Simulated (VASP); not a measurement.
# BP in VASP: a series of runs

BP is run at these levels: r2SCAN, HSE06; tasks: single point.

Program: VASP 6.6.1. These are calculated values, not measurements. Logs are shortened: lines on timing, memory, paths and dates and some standing lists are left out, and cuts for length are marked.

### 1 The cell of the first run

It takes space group R3m (No. 160, trigonal). Conventional cell: a = 3.192 Å, b = 3.192 Å, c = 7.865 Å, α = 90.00°, β = 90.00°, γ = 120.00°. Within 2.6 Å of B (site symmetry 3m) lie 4 P at 1.96 Å. Within 2.6 Å of P (site symmetry 3m) lie 4 B at 1.96 Å.

### 2 Single point, r2SCAN (epitaxial 111 strain -0.5%)

POSCAR reads:

```
BP
1.0
    0.0089910429      2.2659651511      2.2659651511
    2.2659651511      0.0089910429      2.2659651511
    2.2659651511      2.2659651511      0.0089910429
B P
1 1
Direct
    0.0001565426      0.0001565426      0.0001565426
    0.2498434574      0.2498434574      0.2498434574
```

INCAR.step1 reads:

```
PREC     = Accurate       # precision mode
ENCUT    = 520            # plane-wave cutoff, eV
ISMEAR   = 0              # smearing method
SIGMA    = 0.01           # smearing width, eV
LREAL    = F              # projectors in reciprocal space
LASPH    = T              # aspherical terms in the spheres
NELM     = 80             # most SCF steps
NBANDS   = 11             # bands
GGA      = PE             # functional
ALGO     = Normal         # electronic algorithm
EDIFF    = 1E-4           # SCF threshold, eV
LWAVE    = T              # write WAVECAR
LCHARG   = F              # write CHGCAR
```

INCAR.step2 reads:

```
PREC     = Accurate       # precision mode
ENCUT    = 520            # plane-wave cutoff, eV
EDIFF    = 1E-7           # SCF threshold, eV
ISMEAR   = 0              # smearing method
SIGMA    = 0.01           # smearing width, eV
LREAL    = F              # projectors in reciprocal space
LASPH    = T              # aspherical terms in the spheres
NELM     = 80             # most SCF steps
ALGO     = Normal         # electronic algorithm
ISIF     = 2              # what is computed and relaxed
LWAVE    = F              # write WAVECAR
LCHARG   = F              # write CHGCAR
METAGGA  = R2SCAN         # meta-GGA
LMIXTAU  = T            
NBANDS   = 11             # bands
ISTART   = 1
```

KPOINTS reads:

```
regular mesh
0
Gamma
  10 10 10
```

Potentials or basis: VASP PAW PBE potentials, release 64 (B, P).

The run is started by

```console
$ cat potpaw_PBE.64/B/POTCAR potpaw_PBE.64/P/POTCAR > POTCAR
$ cp INCAR.step1 INCAR
$ mpirun -np 1 vasp_std > vasp.out
$ cp INCAR.step2 INCAR
$ mpirun -np 1 vasp_std > vasp.out
```

OUTCAR:

```text
PREC = Accurate
   ENCUT = 520
   EDIFF = 1E-7
   ISMEAR = 0
   LREAL = F
   LASPH = T
   NELM = 80
   ISIF = 2
   METAGGA = R2SCAN
   ISTART = 1

 ion  position               nearest neighbor table
   1  0.000  0.000  0.000-   2 1.96   2 1.96   2 1.96   2 1.96
   2  0.250  0.250  0.250-   1 1.96   1 1.96   1 1.96   1 1.96

  LATTYP: Found a trigonal (rhomboedric) cell.
 ALAT       =     3.2045712616
 COS(alpha) =     0.5039638974

  Lattice vectors:

 A1 = (   0.0089910429,   2.2659651511,   2.2659651511)
 A2 = (   2.2659651511,   0.0089910429,   2.2659651511)
 A3 = (   2.2659651511,   2.2659651511,   0.0089910429)

Analysis of symmetry for initial positions (statically):
=====================================================================
 Subroutine PRICEL returns:
 Original cell was already a primitive cell.

 Routine SETGRP: Setting up the symmetry group for a
 trigonal (rhombohedral) supercell.

 Subroutine GETGRP returns: Found  6 space group operations
 (whereof  6 operations were pure point group operations)
 out of a pool of 12 trial point group operations.

The static configuration has the point symmetry C_3v.

Analysis of symmetry for dynamics (positions and initial velocities):
=====================================================================
 Subroutine PRICEL returns:
 Original cell was already a primitive cell.

 Routine SETGRP: Setting up the symmetry group for a
 trigonal (rhombohedral) supercell.

 Subroutine GETGRP returns: Found  6 space group operations
 (whereof  6 operations were pure point group operations)
 out of a pool of 12 trial point group operations.

The dynamic configuration has the point symmetry C_3v.

 Subroutine INISYM returns: Found  6 space group operations
 (whereof  6 operations are pure point group operations),
 and found     1 'primitive' translations

----------------------------------------------------------------------------------------

                                     Primitive cell

  volume of cell :      23.1311

  direct lattice vectors                    reciprocal lattice vectors
     0.008991043  2.265965151  2.265965151    -0.221974191  0.221096909  0.221096909
     2.265965151  0.008991043  2.265965151     0.221096909 -0.221974191  0.221096909
     2.265965151  2.265965151  0.008991043     0.221096909  0.221096909 -0.221974191

  length of vectors
     3.204571262  3.204571262  3.204571262     0.383458247  0.383458247  0.383458247

  position of ions in fractional coordinates (direct lattice)
     0.000156543  0.000156543  0.000156543
     0.249843457  0.249843457  0.249843457

  ion indices of the primitive-cell ions
   primitive index   ion index
                 1           1
                 2           2

----------------------------------------------------------------------------------------

 KPOINTS: regular mesh

Automatic generation of k-mesh.
 Grid dimensions read from file:
 generate k-points for:   10   10   10

 Generating k-lattice:

  Cartesian coordinates                     Fractional coordinates (reciprocal lattice)
    -0.022197419  0.022109691  0.022109691     0.100000000  0.000000000  0.000000000
     0.022109691 -0.022197419  0.022109691     0.000000000  0.100000000  0.000000000
     0.022109691  0.022109691 -0.022197419     0.000000000  0.000000000  0.100000000

  Length of vectors
     0.038345825  0.038345825  0.038345825

  Shift w.r.t. Gamma in fractional coordinates (k-lattice)
     0.000000000  0.000000000  0.000000000

 Subroutine IBZKPT returns following result:
 ===========================================

 Found    116 irreducible k-points:

 Following reciprocal coordinates:
            Coordinates               Weight
  0.000000  0.000000  0.000000      1.000000
  0.100000  0.000000 -0.000000      6.000000
  0.200000  0.000000 -0.000000      6.000000
  0.300000 -0.000000 -0.000000      6.000000
  0.400000 -0.000000 -0.000000      6.000000
  0.500000 -0.000000 -0.000000      3.000000
[... 16 lines left out ...]
  0.300000  0.300000 -0.000000      6.000000
  0.400000  0.300000 -0.000000     12.000000
 [... further k-points ...]
   k-points           NKPTS =    116   k-points in BZ     NKDIM =    116   number of bands    NBANDS=     11
   number of dos      NEDOS =    301   number of ions     NIONS =      2
   total plane-waves  NPLWV =  13824
   dimension x,y,z NGX =    24 NGY =   24 NGZ =   24
   dimension x,y,z NGXF=    48 NGYF=   48 NGZF=   48
   ions per type =               1   1
   NGX,Y,Z   is equivalent  to a cutoff of  12.45, 12.45, 12.45 a.u.
   NGXF,Y,Z  is equivalent  to a cutoff of  24.90, 24.90, 24.90 a.u.
 SYSTEM =  unknown system
   PREC   = accura    normal or accurate (medium, high low for compatibility)
   ISTART =      1    job   : 0-new  1-cont  2-samecut
   ICHARG =      0    charge: 1-file 2-atom 10-const
   ISPIN  =      1    spin polarized calculation?
   LNONCOLLINEAR =      F non collinear calculations
   LSORBIT =      F    spin-orbit coupling
   LASPH  =      T    aspherical Exc in radial PAW
   ENCUT  =  520.0 eV  38.22 Ry    6.18 a.u.   5.96  5.96  5.96*2*pi/ulx,y,z
   NELM   =     80;   NELMIN=  2; NELMDL=  0     # of ELM steps
   EDIFF  = 0.1E-06   stopping-criterion for ELM
   LREAL  =      F    real-space projection
   EDIFFG = 0.1E-05   stopping-criterion for IOM
   NSW    =      0    number of steps for IOM
   IBRION =     -1    ionic relax: 0-MD 1-quasi-New 2-CG
   NFREE  =      0    steps in history (QN), initial steepest desc. (CG)
   ISIF   =      2    stress and relaxation
   ISYM   =      2    0-nonsym 1-usesym 2-fastsym
   POTIM  = 0.5000    time-step for ionic-motion
   TEBEG  =    0.0;   TEEND  =   0.0 temperature during run
   PSTRESS=    0.0 pullay stress
   NELECT =       8.0000    total number of electrons
   NUPDOWN=      -1.0000    fix difference up-down
   EMIN   =  10.00;   EMAX   =-10.00  energy-range for DOS
   EFERMI =   0.00;   METHOD = LEGACY
   ISMEAR =     0;   SIGMA  =   0.01  broadening in eV -4-tet -1-fermi 0-gaus
   EFERMI_NEDOS =   21; number of points for ismear=-14 and -15
   IALGO  =     38    algorithm
   IMIX   =      4    mixing-type and parameters
     AMIX     =   0.40;   BMIX     =  1.00
     AMIX_MAG =   1.60;   BMIX_MAG =  1.00
  volume/ion in A,a.u.               =      11.57        78.05
  Fermi-wavevector in a.u.,A,eV,Ry     =   1.149139  2.171557 17.966762  1.320520
  Thomas-Fermi vector in A             =   2.285810
   LORBIT       =      0    0 simple, 1 ext, 2 COOP (PROOUT), +10 PAW based schemes
   METAGGA = R2SCAN    functional components
   LHFCALC =     F    Hartree Fock is set to
   AEXX    =    0.0000 exact exchange contribution
   IVDW    =     0    specifies the selected vdW correction
   LEPSILON=     F    determine dielectric tensor
   LRPA    =     F    only Hartree local field effects (RPA)
 non-spin polarized calculation
 Gauss-broadening in eV      SIGMA  =   0.01
  energy-cutoff  :      520.00
  volume of cell :       23.13
 maximum number of plane-waves:       636
   NGX = 11   NGY = 11   NGZ = 11

 number of electron       8.0000000 magnetization

 Free energy of the ion-electron system (eV)
  ---------------------------------------------------
  ext. energy  EPLUGINS =         0.00000000
  ---------------------------------------------------
  free energy    TOTEN  =       -17.31015887 eV

  energy without entropy =      -17.31015887  energy(sigma->0) =      -17.31015887

 E-fermi :   7.6537     XC(G=0): -11.5462

 val. band max:        7.5260831849   @ k =   0.0000   0.0000   0.0000
 cond. band min:       8.9403108974   @ k =   0.4000   0.4000  -0.0000
 fundamental gap:      1.4142277124
 Fermi energy:         7.6536614644

 k-point     1 :       0.0000    0.0000    0.0000
  band No.  band energies     occupation
      1      -8.8437      2.00000
      2       7.4729      2.00000
      3       7.5261      2.00000
      4       7.5261      2.00000
      5      11.0922      0.00000
      6      11.1990      0.00000
      7      11.1990      0.00000
      8      15.6819      0.00000
      9      19.9903      0.00000
     10      20.1836      0.00000
     11      20.1836      0.00000

 k-point     2 :       0.1000    0.0000   -0.0000
  band No.  band energies     occupation
      1      -8.6521      2.00000
      2       6.1487      2.00000
      3       7.1635      2.00000
      4       7.2079      2.00000
      5      11.5374      0.00000
      6      11.6388      0.00000
      7      11.6765      0.00000
      8      16.2181      0.00000
      9      19.4855      0.00000
     10      19.5099      0.00000
     11      20.5916      0.00000

 k-point     3 :       0.2000    0.0000   -0.0000
  band No.  band energies     occupation
      1      -8.0847      2.00000
      2       3.6705      2.00000
      3       6.5672      2.00000
      4       6.6039      2.00000
      5      11.9128      0.00000
      6      12.3288      0.00000
      7      12.4081      0.00000
      8      17.4354      0.00000
      9      18.8604      0.00000
     10      18.9245      0.00000
     11      21.4458      0.00000

 k-point     4 :       0.3000   -0.0000   -0.0000
  band No.  band energies     occupation
      1      -7.1724      2.00000
      2       1.1673      2.00000
      3       6.0470      2.00000
      4       6.0748      2.00000
      5      11.8366      0.00000
      6      12.6759      0.00000
      7      12.7411      0.00000
      8      18.3609      0.00000
      9      19.4933      0.00000
     10      19.5996      0.00000
     11      21.6958      0.00000
[... 239 lines left out ...]
 k-point    22 :      -0.2000    0.2000    0.0000
  band No.  band energies     occupation
      1      -6.8588      2.00000
      2       1.9451      2.00000
      3       3.1039      2.00000
      4       6.1631      2.00000
      5      12.3556      0.00000
      6      13.1971      0.00000
      7      14.3610      0.00000
      8      16.5280      0.00000
      9      17.4595      0.00000
     10      22.1889      0.00000
     11      24.5490      0.00000

 k-point    23 :       0.3000    0.3000   -0.0000
  band No.  band energies     occupation
      1      -6.5993      2.00000
      2       2.3825      2.00000
      3       4.0448      2.00000
      4       4.1097      2.00000
      5       9.2397      0.00000
      6      11.7563      0.00000
      7      17.0616      0.00000
      8      17.0677      0.00000
      9      21.6437      0.00000
     10      22.6012      0.00000
     11      25.2913      0.00000

 k-point    24 :       0.4000    0.3000   -0.0000
  band No.  band energies     occupation
      1      -5.7193      2.00000
      2       0.9704      2.00000
      3       3.2323      2.00000
      4       3.7309      2.00000
      5       9.5267      0.00000
      6      11.4795      0.00000
      7      17.7019      0.00000
      8      17.7614      0.00000
      9      22.6699      0.00000
     10      23.5964      0.00000
     11      25.7988      0.00000

 [... further k-points ...]

------------------------ aborting loop because EDIFF is reached ----------------------------------------

  FORCE on cell =-STRESS in cart. coord.  units (eV):
  Direction    XX          YY          ZZ          XY          YZ          ZX
  --------------------------------------------------------------------------------------
  -------------------------------------------------------------------------------------
  Total        0.1499639      0.1499639      0.1499639     -0.1154412     -0.1154412     -0.1154412
  in kB       10.3872383     10.3872383     10.3872383     -7.9960260     -7.9960260     -7.9960260
  external PRESSURE =      10.3872383 kB  Pullay stress =       0.0000000 kB

 VOLUME and BASIS-vectors are now :
 -----------------------------------------------------------------------------
  energy-cutoff  :      520.00
  volume of cell :       23.13
      direct lattice vectors                 reciprocal lattice vectors
     0.008991043  2.265965151  2.265965151    -0.221974191  0.221096909  0.221096909
     2.265965151  0.008991043  2.265965151     0.221096909 -0.221974191  0.221096909
     2.265965151  2.265965151  0.008991043     0.221096909  0.221096909 -0.221974191

 POSITION                                       TOTAL-FORCE (eV/Angst)
 -----------------------------------------------------------------------------------
      0.00071      0.00071      0.00071        -0.000385     -0.000385     -0.000385
      1.13452      1.13452      1.13452         0.000385      0.000385      0.000385
 -----------------------------------------------------------------------------------
    total drift:                               -0.000004     -0.000004     -0.000004

  FREE ENERGIE OF THE ION-ELECTRON SYSTEM (eV)
  ---------------------------------------------------
  free  energy   TOTEN  =       -17.3101588679 eV

  energy  without entropy=      -17.3101588679  energy(sigma->0) =      -17.31015887
```

Run time: 26 s. Hardware: 1 thread of Intel Xeon 6975P-C (Granite Rapids), shared host; peak memory 0.15 GiB.

What came out:

- Free energy: -17.3102 eV
- Pressure: 1.0 GPa
- Band gap on the k mesh: 1.41 eV (least direct gap 3.57 eV)

Caveat: the cell differs from its parent crystal (epitaxial 111 strain -0.5%); the PAW data sets were made with another functional, which shifts forces and pressure a little. A k mesh can miss the band edges.

### 3 Single point, HSE06 (strain -2.5%)

POSCAR reads:

```
BP
1.0
    0.0000000000      2.2116077945      2.2116077945
    2.2116077945      0.0000000000      2.2116077945
    2.2116077945      2.2116077945      0.0000000000
B P
1 1
Direct
    0.0000000000      0.0000000000      0.0000000000
    0.2500000000      0.2500000000      0.2500000000
```

INCAR.step1 reads:

```
SYSTEM = BP
PREC = Accurate
ENCUT = 520
EDIFF = 1E-5
ISMEAR = 0
SIGMA = 0.01
LREAL = .FALSE.
LASPH = .TRUE.
NELM = 80
ALGO = Normal
ISIF = 2
LWAVE = .TRUE.
LCHARG = .FALSE.
GGA = PE
NBANDS = 11
```

INCAR.step2 reads:

```
SYSTEM = BP
PREC = Accurate
ENCUT = 520
EDIFF = 1E-7
ISMEAR = 0
SIGMA = 0.01
LREAL = .FALSE.
LASPH = .TRUE.
NELM = 80
ALGO = Normal
ISIF = 2
LWAVE = .FALSE.
LCHARG = .FALSE.
GGA = PE
LHFCALC = .TRUE.
HFSCREEN = 0.2079
PRECFOCK = Normal
ISTART = 1
NBANDS = 11
```

KPOINTS reads:

```
Automatic mesh
0
G
  6 6 6
  0 0 0
```

Potentials or basis: VASP PAW PBE potentials, release 64 (B, P).

The run is started by

```console
$ cat potpaw_PBE.64/B/POTCAR potpaw_PBE.64/P/POTCAR > POTCAR
$ cp INCAR.step1 INCAR
$ mpirun -np 1 vasp_std > vasp.out
$ cp INCAR.step2 INCAR
$ mpirun -np 1 vasp_std > vasp.out
```

Run time: 2.9 min. Hardware: 1 thread of Intel Xeon 6975P-C (Granite Rapids), shared host; peak memory 0.24 GiB.

The run converged. Its results:

```
Free energy            : -14.7697 eV
Pressure               : 12.8 GPa
Band gap on the k mesh : 1.90 eV (least direct gap 4.47 eV)
```

Levels at points of the mesh, in eV from the valence-band top:
| k point | band 2 | band 3 | band 4 | band 5 | band 6 | band 7 |
| --- | --- | --- | --- | --- | --- | --- |
| (0.00, 0.00, 0.00) | 0.00 | 0.00 | 0.00 | 4.47 | 4.47 | 4.47 |
| (0.50, 0.00, 0.00) | -10.61 | -2.03 | -2.03 | 5.24 | 5.77 | 5.77 |
| (0.50, 0.50, 0.00) | -10.01 | -4.83 | -4.83 | 1.90 | 2.34 | 14.60 |

Caveat: the cell differs from its parent crystal (strain -2.5%); the cell stands under pressure; the PAW data sets were made with another functional, which shifts forces and pressure a little.

### 4 Single point, HSE06

This run uses another cell than the first one, of 11.67 Å³/atom.

POSCAR reads:

```
BP
1.0
    0.0000000000      2.2683156866      2.2683156866
    2.2683156866      0.0000000000      2.2683156866
    2.2683156866      2.2683156866      0.0000000000
B P
1 1
Direct
    0.0000000000      0.0000000000      0.0000000000
    0.2500000000      0.2500000000      0.2500000000
```

INCAR.step1 reads:

```
SYSTEM = BP
  PREC = Accurate
  ENCUT = 520
  EDIFF = 1E-5
  ISMEAR = 0
  SIGMA = 0.01
  LREAL = .FALSE.
  LASPH = .TRUE.
  NELM = 100
  ALGO = Normal
  ISIF = 2
  LWAVE = .TRUE.
  LCHARG = .FALSE.
  NBANDS = 11
  GGA = PE
```

INCAR.step2 reads:

```
SYSTEM = BP
  PREC = Accurate
  ENCUT = 520
  EDIFF = 1E-7
  ISMEAR = 0
  SIGMA = 0.01
  LREAL = .FALSE.
  LASPH = .TRUE.
  NELM = 100
  ALGO = Normal
  ISIF = 2
  LWAVE = .FALSE.
  LCHARG = .FALSE.
  GGA = PE
  LHFCALC = .TRUE.
  HFSCREEN = 0.2079
  PRECFOCK = Normal
  NBANDS = 11
  ISTART = 1
```

KPOINTS is that of step 3.

The run is started by

```console
$ cat potpaw_PBE.64/B/POTCAR potpaw_PBE.64/P/POTCAR > POTCAR
$ cp INCAR.step1 INCAR
$ mpirun -np 1 vasp_std > vasp.out
$ cp INCAR.step2 INCAR
$ mpirun -np 1 vasp_std > vasp.out
```

Run time: 2.8 min. Hardware: 1 thread of Intel Xeon 6975P-C (Granite Rapids), shared host; peak memory 0.24 GiB.

It converged, with:

- Free energy: -14.8242 eV
- Pressure: -1.9 GPa
- Band gap on the k mesh: 2.06 eV (least direct gap 4.34 eV)

Levels at points of the mesh, in eV from the valence-band top:
| k point | band 2 | band 3 | band 4 | band 5 | band 6 | band 7 |
| --- | --- | --- | --- | --- | --- | --- |
| (0.00, 0.00, 0.00) | 0.00 | 0.00 | 0.00 | 4.34 | 4.34 | 4.34 |
| (0.50, 0.00, 0.00) | -10.00 | -1.93 | -1.93 | 4.74 | 5.72 | 5.72 |
| (0.50, 0.50, 0.00) | -9.58 | -4.53 | -4.53 | 2.06 | 2.41 | 13.84 |

Caveat: the PAW data sets were made with another functional, which shifts forces and pressure a little.

### 5 Overview

```csv
level,cell,k mesh,grid for exact exchange (PRECFOCK),share of exact exchange,screening parameter,gap on the mesh (eV),pressure (GPa)
r2SCAN,"a = 3.205 Å, angles 59.7°, 2 atoms, atomic positions A",10 × 10 × 10,-,-,-,1.41,1.0
HSE06,"a = 3.128 Å, angles 60.0°, 2 atoms, atomic positions B",6 × 6 × 6,Normal,0.25,0.2079 1/Å,1.90,12.8
HSE06,"a = 3.208 Å, angles 60.0°, 2 atoms, atomic positions B",6 × 6 × 6,Normal,0.25,0.2079 1/Å,2.06,-1.9
```

Alike in all rows: task single point; potentials or basis VASP PAW PBE potentials, release 64 (B, P); no spin polarisation; cutoff (eV) 520; smearing gaussian 0.01 eV.

Caveats: the PAW data sets were made with another functional, which shifts forces and pressure a little; the cell stands under pressure (at least some runs).

Absolute energies hang on the potentials; compare differences alone.
